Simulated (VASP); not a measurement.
Wanted: the native input for a VASP 6.6.1 run.

| Property | Result |
| --- | --- |
| Task | single point |
| Functional | PBE |
| Dispersion | D3(BJ) |
| Potentials or basis | VASP PAW PBE potentials, release 64 (Pt, Se) |
| Cutoff | 400 eV |
| k mesh | 9 × 9 × 1 |
| Occupations | gaussian, width 0.05 eV |
| Spin | no spin polarisation |
| Dipole correction | yes |
| Further INCAR settings | ALGO = Normal; EDIFF = 1e-06; NBANDS = 18; NELMDL = -8 |

The structure of PtSe2 lies in POSCAR:

```
PtSe2
1.0
    3.7062873557      0.0000000000      0.0000000000
   -1.8531436778      3.2097390037      0.0000000000
    0.0000000000      0.0000000000     18.1499252480
Pt Se
1 2
Direct
    0.0000000000      0.0000000000      0.2933875788
    0.3333333333      0.6666666667      0.3663885750
    0.6666666667      0.3333333333      0.2203865826
```

These files were run (other wordings do the same):

INCAR

```
SYSTEM = PtSe2
PREC = Accurate ; ENCUT = 400
EDIFF = 1E-6 ; ISMEAR = 0
SIGMA = 0.05 ; LREAL = .False.
LASPH = .True. ; NELM = 120
ALGO = Normal ; ISIF = 2
LWAVE = .False. ; LCHARG = .False.
LDIPOL = .True. ; IDIPOL = 3
DIPOL = 0.5 0.5 0.293 ; GGA = PE
IVDW = 12 ; NBANDS = 18
GGA_COMPAT = .False. ; NELMDL = -8
```

KPOINTS

```
Automatic mesh
0
Gamma
  9 9 1
  0 0 0
```

Potentials or basis: VASP PAW PBE potentials, release 64 (Pt, Se).

The run is started by

```bash
$ cat potpaw_PBE.64/Pt/POTCAR potpaw_PBE.64/Se/POTCAR > POTCAR
$ mpirun -np 1 vasp_std > vasp.out
```

Results of the run:

* Band gap on the k mesh: 1.35 eV, indirect (least direct gap 1.58 eV)
* Dispersion energy per atom: -0.299 eV

Caveat: spin-orbit coupling is left out, which moves the levels of the heavy elements.

Wall time 81 s on 1 thread of Intel Xeon 8259CL (shared host), peak memory 0.26 GiB.
